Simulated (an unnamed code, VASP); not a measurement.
**Two plane-wave programs on TiAl3**

The input INCAR:

```
  ALGO = Normal
  EDIFF = 1E-7
  ENCUT = 520
  GGA = PS
  ISIF = 2
  ISMEAR = 0
  LASPH = T
  LCHARG = F
  LREAL = F
  LWAVE = F
  NBANDS = 18
  NELM = 60
  PREC = Accurate
  SIGMA = 0.15
```

Contents of KPOINTS:

```
k-points
0
Gamma
  12 12 12
```

The input POSCAR:

```
TiAl3
1.0
    4.0667951544      0.0000000000      0.0000000000
    0.0000000000      4.0667951544      0.0000000000
    0.0000000000      0.0000000000      4.0667951544
Ti Al
1 3
Direct
    0.0000000000      0.0000000000      0.0000000000
    0.5000000000      0.5000000000      0.0000000000
    0.5000000000      0.0000000000      0.5000000000
    0.0000000000      0.5000000000      0.5000000000
```

Input for the unnamed code:

```yaml
crystal:
  lattice:
    - [4.0667951544, 0.0, 0.0]
    - [0.0, 4.0667951544, 0.0]
    - [0.0, 0.0, 4.0667951544]
  atoms:
    - { symbol: Ti, position: [0.0, 0.0, 0.0] }
    - { symbol: Al, position: [0.5, 0.5, 0.0] }
    - { symbol: Al, position: [0.5, 0.0, 0.5] }
    - { symbol: Al, position: [0.0, 0.5, 0.5] }
basis:
  ecutwfc: 420
kpoints:
  mp_grid: { grid: [12, 12, 12] }
hamiltonian:
  xc: pbesol
scf:
  occupations: { method: gaussian, width: 0.15 }
output:
  forces: true
  stress: true
  eigenvalues: true
```

Change from the starting cell: strain +0.030 along x and y, +0.030 along z, atoms carried along.

Alike in both runs: task single point; functional PBEsol; k mesh 12 × 12 × 12; occupations gaussian, width 0.15 eV; no spin polarisation.

|  | VASP | unnamed code |
| --- | --- | --- |
| version | VASP 6.6.1 | unnamed code |
| potentials or method | VASP PAW PBE potentials, release 64 (Ti_sv, Al) | scalar-relativistic, plane waves, PAW |
| plane-wave cutoff (eV) | 520 | 420 |
| valence electrons in the cell | 21 | 21 |

|  | VASP | unnamed code | unnamed code less VASP |
| --- | --- | --- | --- |
| gap on the k mesh at the Fermi level (eV) | none | none | - |
| pressure (GPa) | -8.2 | -8.2 | -0.08 |

VASP's potentials were made for PBE, not for PBEsol. A gap of «none» marks a metal or a gap that the smearing closes.

Cost of the runs:

- unnamed code: 2 s of wall time on 2 threads of an Arm Neoverse V2, started by `dft run input.yaml --threads 2 --pin off --max-ram 5120MiB --backend cpu --events-out ev --progress --plain --runs-dir out`.

Each run was timed once on a shared host, so it is rough. A run may also have computed things that aren't shown. The unnamed code was a development build. These times show the scale of the cost.
